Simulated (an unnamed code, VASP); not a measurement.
LiH: VASP beside the unnamed code

```
Li H
1.0
     3.08758    0.00000    0.00000
    -1.54379    2.67392    0.00000
     0.00000    0.00000   24.60000
Li H
1 1
Direct
  0.33333 0.66667 0.33333
  0.66667 0.33333 0.33333
```

Alike in both runs: task single point; functional r2SCAN; k mesh 12 × 12 × 1; no spin polarisation.

|  | VASP | unnamed code |
| --- | --- | --- |
| version | VASP 6.6.1 | unnamed code |
| potentials or method | VASP PAW PBE potentials, release 64 (Li_sv, H) | plane waves, PAW |
| plane-wave cutoff (eV) | 720 | 500 |
| occupations | gaussian, width 0.01 eV | fixed |
| valence electrons in the cell | 4 | 4 |

```tsv
	VASP	unnamed code	unnamed code less VASP
gap on the k mesh at the Fermi level (eV)	4.03	4.03	-0.002
```

VASP's potentials were made for PBE, not for r2SCAN. The unnamed code's warnings: xc potential rough in thin density.

Time and hardware:

|  | VASP | unnamed code |
| --- | --- | --- |
| wall time | not given | 3.5 s |
| run on | 1 core | 2 threads |
| processor | Intel Xeon 8259CL | AMD EPYC 7R13 (Zen 3) |
| launch command | `mpirun -np 1 vasp_std > vasp.out` | `dft run input.yaml --threads 2 --pin off --max-ram 20275MiB --backend cpu --events-out ev --progress --plain --runs-dir out` |

Each run was timed once on a host shared with other jobs, which can slow it. A run may also have computed things that aren't shown. The unnamed code was a development build.
